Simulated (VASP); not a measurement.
The system is IrO2.

```
CELL_PARAMETERS angstrom
4.49900 0.00000 0.00000
0.00000 4.49900 0.00000
0.00000 0.00000 3.14600
ATOMIC_POSITIONS crystal
Ir 0.00000 0.00000 0.00000
Ir 0.50000 0.50000 0.50000
O 0.31100 0.31100 0.00000
O 0.18900 0.81100 0.50000
O 0.68900 0.68900 0.00000
O 0.81100 0.18900 0.50000
```

```yaml
Program: VASP 6.6.1
Task: relaxation of cell and atoms
Functional: PBE
Potentials_or_basis: VASP PAW PBE potentials, release 64 (Ir, O)
Cutoff: 600 eV
k_mesh: 8 × 8 × 12
Occupations: gaussian, width 0.1 eV
Spin: no spin polarisation
```

At the start: pressure 10.2 GPa; volume 10.61 Å³/atom.

Q: How do energy, volume and symmetry change on relaxing?

A: Over 12 steps the energy falls by 14.7 meV/atom and the volume is 10.95 Å³/atom (+3.2 %); space group P4_2/mnm (No. 136, to 0.1 Å) before and after.

The path:
| step | energy change (eV) | largest force (eV/Å) | pressure (GPa) | volume (Å³) |
| --- | --- | --- | --- | --- |
| 1 | 0.0000 | 0.6667 | 10.19 | 63.68 |
| 2 | 0.2315 | 0.6981 | -15.98 | 70.08 |
| 3 | -0.0865 | 0.0753 | -0.39 | 65.75 |
| 4 | -0.0866 | 0.0898 | -0.12 | 65.69 |
| 5 | -0.0866 | 0.0996 | 0.07 | 65.65 |
| 6 | -0.0879 | 0.0214 | 0.27 | 65.62 |
| 7 | -0.0881 | 0.0095 | 0.35 | 65.61 |
| 8 | -0.0880 | 0.0050 | -0.45 | 65.82 |
| 9 | -0.0882 | 0.0072 | -0.03 | 65.71 |
| 10 | -0.0882 | 0.0073 | -0.04 | 65.72 |
| 11 | -0.0882 | 0.0090 | 0.04 | 65.71 |
| 12 | -0.0882 | 0.0011 | 0.00 | 65.71 |

Final structure:
```xyz
6
Lattice="4.5394 0.0000 0.0000 0.0000 4.5394 0.0000 0.0000 0.0000 3.1889" Properties=species:S:1:pos:R:3 pbc="T T T"
Ir    0.0000    4.5394    0.0000
Ir    2.2697    2.2697    1.5945
O     1.4004    1.4004    0.0000
O     0.8693    3.6701    1.5945
O     3.1390    3.1390    3.1889
O     3.6701    0.8693    1.5945
```

Timing: the PBE cell relaxation behind this (6 atoms in its input) took 20 min (wall time) on one MPI rank of virtual AMD Turin. Launch command: `mpirun -np 1 vasp_std > vasp.out`. The host was shared with other jobs.
